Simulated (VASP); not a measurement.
# Ru (P-1) in VASP: single point with PBE

Aim: the single point of Ru with PBE.

All numbers are computed with VASP 6.6.1; they aren't measurements. Logs are shortened: lines on timing, memory, paths and dates and some standing lists are left out, and cuts for length are marked.

**1. The cell of the first run**

The typed cell holds 6 atoms: a = 5.116 Å, b = 8.089 Å, c = 2.752 Å, α = 59.19°, β = 123.25°, γ = 108.43°.

**2. Single point, PBE**

The input, INCAR:

```
  PREC = Accurate
  ENCUT = 520
  EDIFF = 1E-6
  ISMEAR = 0
  SIGMA = 0.1
  LREAL = False
  LASPH = True
  NELM = 80
  ALGO = Fast
  ISIF = 2
  LWAVE = False
  LCHARG = True
  GGA = PE
  LELF = True
  LVHAR = True
  NBANDS = 51
```

The input, KPOINTS:

```
Automatic mesh
0
Gamma
  7 5 16
```

The input, POSCAR:

```
Ru
1.0
    5.1157960412      0.0000001344      0.0018561354
   -2.5578978191      7.6736944193     -0.0020391020
   -1.5092836733      0.9830852519      2.0800749021
Ru
6
Direct
    0.2501308508      0.4458108127      0.5805826517
    0.2501308508      0.1124774793      0.5805826517
    0.2501308508      0.7791441460      0.5805826517
    0.7498691492      0.5541891873      0.4194173483
    0.7498691492      0.2208558540      0.4194173483
    0.7498691492      0.8875225207      0.4194173483
```

Potentials or basis: VASP PAW PBE potentials, release 64 (Ru_pv).

On the command line:

```sh
cat potpaw_PBE.64/Ru_pv/POTCAR > POTCAR
mpirun -np 1 vasp_std > vasp.out
```

OUTCAR:

```text
PREC = Accurate
   ENCUT = 520
   EDIFF = 1E-6
   ISMEAR = 0
   LREAL = False
   LASPH = True
   NELM = 80
   ISIF = 2
   GGA = PE

 ion  position               nearest neighbor table
   1  0.250  0.446  0.581-   5 2.59   4 2.61   4 2.63   4 2.67   3 2.69   2 2.69   3 2.70   2 2.70
                             4 2.70   5 2.71
   2  0.250  0.112  0.581-   6 2.59   5 2.61   5 2.63   5 2.67   3 2.69   1 2.69   3 2.70   1 2.70
                             5 2.70   6 2.71
   3  0.250  0.779  0.581-   4 2.59   6 2.61   6 2.63   6 2.67   1 2.69   2 2.69   1 2.70   2 2.70
                             6 2.70   4 2.71
   4  0.750  0.554  0.419-   3 2.59   1 2.61   1 2.63   1 2.67   5 2.69   6 2.69   5 2.70   6 2.70
                             1 2.70   3 2.71
   5  0.750  0.221  0.419-   1 2.59   2 2.61   2 2.63   2 2.67   6 2.69   4 2.69   4 2.70   6 2.70
                             2 2.70   1 2.71
   6  0.750  0.888  0.419-   2 2.59   3 2.61   3 2.63   3 2.67   5 2.69   4 2.69   5 2.70   4 2.70
                             3 2.70   2 2.71

  LATTYP: Found a triclinic cell.
 ALAT       =     7.0851281840
 B/A-ratio  =     0.3883577128
 C/A-ratio  =     0.6039078383
 COS(alpha) =     0.0124197169
 COS(beta)  =     0.0507731278
 COS(gamma) =     0.1964147735

  Lattice vectors:

 A1 = (   1.0486141458,  -6.6906091674,   2.0821140041)
 A2 = (   1.5092836733,  -0.9830852519,  -2.0800749021)
 A3 = (   3.6065123679,   0.9830853863,   2.0819310375)

Analysis of symmetry for initial positions (statically):
=====================================================================
 Subroutine PRICEL returns following result:

  LATTYP: Found a triclinic cell.
 ALAT       =     2.6962614331
 B/A-ratio  =     1.0205108981
 C/A-ratio  =     1.5869249151
 COS(alpha) =     0.0124197169
 COS(beta)  =     0.0486980184
 COS(gamma) =     0.5122139335

  Lattice vectors:

 A1 = (   0.8526326063,  -2.5578981395,   0.0006797007)
 A2 = (   1.5092836733,  -0.9830852519,  -2.0800749021)
 A3 = (   3.6065123679,   0.9830853863,   2.0819310375)

   3 primitive cells build up your supercell.

 Routine SETGRP: Setting up the symmetry group for a
 triclinic supercell.

 Subroutine GETGRP returns: Found  2 space group operations
 (whereof  2 operations were pure point group operations)
 out of a pool of  2 trial point group operations.

The static configuration has the point symmetry S_2 .

Analysis of symmetry for dynamics (positions and initial velocities):
=====================================================================
 Subroutine PRICEL returns following result:

  LATTYP: Found a triclinic cell.
 ALAT       =     2.6962614331
 B/A-ratio  =     1.0205108981
 C/A-ratio  =     1.5869249151
 COS(alpha) =     0.0124197169
 COS(beta)  =     0.0486980184
 COS(gamma) =     0.5122139335

  Lattice vectors:

 A1 = (   0.8526326063,  -2.5578981395,   0.0006797007)
 A2 = (   1.5092836733,  -0.9830852519,  -2.0800749021)
 A3 = (   3.6065123679,   0.9830853863,   2.0819310375)

   3 primitive cells build up your supercell.

 Routine SETGRP: Setting up the symmetry group for a
 triclinic supercell.

 Subroutine GETGRP returns: Found  2 space group operations
 (whereof  2 operations were pure point group operations)
 out of a pool of  2 trial point group operations.

The dynamic configuration has the point symmetry S_2 .

 Subroutine INISYM returns: Found  2 space group operations
 (whereof  2 operations are pure point group operations),
 and found     3 'primitive' translations

----------------------------------------------------------------------------------------

                                     Primitive cell

  volume of cell :      27.2282

  direct lattice vectors                    reciprocal lattice vectors
     0.852632606 -2.557898140  0.000679701    -0.000067006 -0.390919236  0.184707677
     1.509283673 -0.983085252 -2.080074902     0.195607095  0.065104147 -0.369590697
     3.606512368  0.983085386  2.081931037     0.195432724  0.065173729  0.111001814

  length of vectors
     2.696261433  2.751564176  4.278764446     0.432359549  0.423199679  0.234014887

  position of ions in fractional coordinates (direct lattice)
     0.662567562  0.669548199  0.250130851
     0.337432438  0.330451801  0.749869149

  ion indices of the primitive-cell ions
   primitive index   ion index
                 1           1
                 2           4

----------------------------------------------------------------------------------------

 KPOINTS: Automatic mesh

Automatic generation of k-mesh.
 Grid dimensions read from file:
 generate k-points for:    7    5   16

 Generating k-lattice:

  Cartesian coordinates                     Fractional coordinates (reciprocal lattice)
     0.027918961  0.009310533  0.015857402     0.142857143 -0.000000000  0.000000000
     0.000004467  0.026061282 -0.012313845     0.000000000  0.200000000  0.000000000
    -0.000010898  0.000004349  0.030037032     0.000000000  0.000000000  0.062500000

  Length of vectors
     0.033430698  0.028823970  0.030037034

  Shift w.r.t. Gamma in fractional coordinates (k-lattice)
     0.000000000  0.000000000  0.000000000

 Subroutine IBZKPT returns following result:
 ===========================================

 Found    281 irreducible k-points:

 Following reciprocal coordinates:
            Coordinates               Weight
  0.000000  0.000000  0.000000      1.000000
  0.142857 -0.000000  0.000000      2.000000
  0.285714  0.000000  0.000000      2.000000
  0.428571  0.000000  0.000000      2.000000
  0.000000  0.200000  0.000000      2.000000
  0.142857  0.200000  0.000000      2.000000
[... 16 lines left out ...]
 -0.428571 -0.000000  0.062500      2.000000
 -0.285714  0.000000  0.062500      2.000000
 [... further k-points ...]
   k-points           NKPTS =    281   k-points in BZ     NKDIM =    281   number of bands    NBANDS=     51
   number of dos      NEDOS =    301   number of ions     NIONS =      6
   total plane-waves  NPLWV =  48000
   dimension x,y,z NGX =    40 NGY =   60 NGZ =   20
   dimension x,y,z NGXF=    80 NGYF=  120 NGZF=   40
   ions per type =               6
   NGX,Y,Z   is equivalent  to a cutoff of  13.00, 12.33, 12.08 a.u.
   NGXF,Y,Z  is equivalent  to a cutoff of  26.00, 24.66, 24.17 a.u.
 SYSTEM =  unknown system
   PREC   = accura    normal or accurate (medium, high low for compatibility)
   ISTART =      0    job   : 0-new  1-cont  2-samecut
   ICHARG =      2    charge: 1-file 2-atom 10-const
   ISPIN  =      1    spin polarized calculation?
   LNONCOLLINEAR =      F non collinear calculations
   LSORBIT =      F    spin-orbit coupling
   LASPH  =      T    aspherical Exc in radial PAW
   ENCUT  =  520.0 eV  38.22 Ry    6.18 a.u.   9.51 15.04  5.12*2*pi/ulx,y,z
   NELM   =     80;   NELMIN=  2; NELMDL= -5     # of ELM steps
   EDIFF  = 0.1E-05   stopping-criterion for ELM
   LREAL  =      F    real-space projection
   EDIFFG = 0.1E-04   stopping-criterion for IOM
   NSW    =      0    number of steps for IOM
   IBRION =     -1    ionic relax: 0-MD 1-quasi-New 2-CG
   NFREE  =      0    steps in history (QN), initial steepest desc. (CG)
   ISIF   =      2    stress and relaxation
   ISYM   =      2    0-nonsym 1-usesym 2-fastsym
   POTIM  = 0.5000    time-step for ionic-motion
   TEBEG  =    0.0;   TEEND  =   0.0 temperature during run
   PSTRESS=    0.0 pullay stress
   NELECT =      84.0000    total number of electrons
   NUPDOWN=      -1.0000    fix difference up-down
   EMIN   =  10.00;   EMAX   =-10.00  energy-range for DOS
   EFERMI =   0.00;   METHOD = LEGACY
   ISMEAR =     0;   SIGMA  =   0.10  broadening in eV -4-tet -1-fermi 0-gaus
   EFERMI_NEDOS =   21; number of points for ismear=-14 and -15
   IALGO  =     68    algorithm
   IMIX   =      4    mixing-type and parameters
     AMIX     =   0.40;   BMIX     =  1.00
     AMIX_MAG =   1.60;   BMIX_MAG =  1.00
  volume/ion in A,a.u.               =      13.61        91.87
  Fermi-wavevector in a.u.,A,eV,Ry     =   1.652422  3.122625 37.150695  2.730499
  Thomas-Fermi vector in A             =   2.741034
   LORBIT       =      0    0 simple, 1 ext, 2 COOP (PROOUT), +10 PAW based schemes
   GGA     = PE    functional components
   LHFCALC =     F    Hartree Fock is set to
   AEXX    =    0.0000 exact exchange contribution
   IVDW    =     0    specifies the selected vdW correction
   LEPSILON=     F    determine dielectric tensor
   LRPA    =     F    only Hartree local field effects (RPA)
 non-spin polarized calculation
 RMM-DIIS sequential band-by-band and
 Gauss-broadening in eV      SIGMA  =   0.10
  energy-cutoff  :      520.00
  volume of cell :       81.68
 maximum number of plane-waves:      2232
 NGX is ok and might be reduce to    40

 number of electron      83.9999998 magnetization

 Free energy of the ion-electron system (eV)
  ---------------------------------------------------
  ext. energy  EPLUGINS =         0.00000000
  ---------------------------------------------------
  free energy    TOTEN  =       -55.25244551 eV

  energy without entropy =      -55.23155516  energy(sigma->0) =      -55.24200033

 E-fermi :  12.7946     XC(G=0): -14.1011

 val. band max:       12.7925113495   @ k =  -0.4286  -0.2000   0.2500
 cond. band min:      12.7966442023   @ k =   0.4286  -0.2000   0.1250
 fundamental gap:      0.0041328528
 Fermi energy:        12.7946202373

 k-point     1 :       0.0000    0.0000    0.0000
  band No.  band energies     occupation
      1     -30.8584      2.00000
      2     -30.5428      2.00000
      3     -30.5428      2.00000
      4     -30.4763      2.00000
      5     -30.4763      2.00000
      6     -30.3007      2.00000
[... 43 lines left out ...]
     50      14.1357      0.00000
     51      14.5974      0.00000

 k-point     2 :       0.1429   -0.0000    0.0000
  band No.  band energies     occupation
      1     -30.8039      2.00000
      2     -30.6356      2.00000
      3     -30.5747      2.00000
      4     -30.4169      2.00000
      5     -30.3865      2.00000
      6     -30.3357      2.00000
[... 43 lines left out ...]
     50      13.9984      0.00000
     51      14.3609      0.00000

 k-point     3 :       0.2857    0.0000    0.0000
  band No.  band energies     occupation
      1     -30.6737      2.00000
      2     -30.6498      2.00000
      3     -30.6175      2.00000
      4     -30.4614      2.00000
      5     -30.4512      2.00000
      6     -30.2210      2.00000
[... 43 lines left out ...]
     50      13.9688      0.00000
     51      14.1014      0.00000
[... 1027 lines left out ...]
 k-point    23 :      -0.4286   -0.0000    0.0625
  band No.  band energies     occupation
      1     -30.6648      2.00000
      2     -30.6368      2.00000
      3     -30.5612      2.00000
      4     -30.5213      2.00000
      5     -30.4500      2.00000
      6     -30.1431      2.00000
[... 43 lines left out ...]
     50      14.0277      0.00000
     51      14.3581      0.00000

 k-point    24 :      -0.2857    0.0000    0.0625
  band No.  band energies     occupation
      1     -30.7152      2.00000
      2     -30.6540      2.00000
      3     -30.6372      2.00000
      4     -30.4697      2.00000
      5     -30.3663      2.00000
      6     -30.2502      2.00000
[... 43 lines left out ...]
     50      14.2222      0.00000
     51      14.5751      0.00000

 [... further k-points ...]
[... 5 lines left out ...]
  --------------------------------------------------------------------------------------
  -------------------------------------------------------------------------------------
  Total        0.2041318      6.1512573     -0.0295317      4.5169258     -0.0007980      0.0009513
  in kB        4.0038752    120.6517842     -0.5792392     88.5957333     -0.0156518      0.0186590
  external PRESSURE =      41.3588067 kB  Pullay stress =       0.0000000 kB

 VOLUME and BASIS-vectors are now :
 -----------------------------------------------------------------------------
  energy-cutoff  :      520.00
  volume of cell :       81.68
      direct lattice vectors                 reciprocal lattice vectors
     5.115796041  0.000000134  0.001856135     0.195432724  0.065173729  0.111001814
    -2.557897819  7.673694419 -0.002039102     0.000022335  0.130306412 -0.061569226
    -1.509283673  0.983085252  2.080074902    -0.000174371  0.000069582  0.480592511

 POSITION                                       TOTAL-FORCE (eV/Angst)
 -----------------------------------------------------------------------------------
     -0.73698      3.99178      1.20721         0.002893      0.000310     -0.001176
      0.11565      1.43388      1.20789         0.002893      0.000310     -0.001176
     -1.58962      6.54968      1.20653         0.002893      0.000310     -0.001176
      1.78560      4.66500      0.87268        -0.002893     -0.000310      0.001176
      2.63823      2.10710      0.87336        -0.002893     -0.000310      0.001176
      0.93297      7.22290      0.87200        -0.002893     -0.000310      0.001176
 -----------------------------------------------------------------------------------
    total drift:                               -0.000000      0.000000      0.000000

  FREE ENERGIE OF THE ION-ELECTRON SYSTEM (eV)
  ---------------------------------------------------
  free  energy   TOTEN  =       -55.2524455064 eV

  energy  without entropy=      -55.2315551590  energy(sigma->0) =      -55.24200033
```

Wall time 9.7 min (1 thread of Intel Xeon 6975P-C (Granite Rapids), shared host); peak memory 0.79 GiB.

What came out:

* Free energy: -55.2524 eV
* Pressure: 4.1 GPa
* Largest force: 0.003 eV/Å
* Band gap on the k mesh: zero (bands 42 and 43 overlap by 2.37 eV)

Forces on the atoms (eV/Å):
```
Ru   0.003  0.000 -0.001
Ru   0.003  0.000 -0.001
Ru   0.003  0.000 -0.001
Ru  -0.003  0.000  0.001
Ru  -0.003  0.000  0.001
Ru  -0.003  0.000  0.001
```

Levels at points of the mesh, in eV from the Fermi level:
| k point | band 40 | band 41 | band 42 | band 43 | band 44 | band 45 |
| --- | --- | --- | --- | --- | --- | --- |
| (0.00, 0.00, 0.00) | -1.51 | -1.22 | 0.11 | 0.11 | 0.55 | 0.55 |
| (0.00, 0.00, 0.50) | -0.85 | 0.44 | 0.48 | 1.41 | 1.41 | 1.59 |

Caveat: the stress differs along the axes, from -0 to 12 GPa.
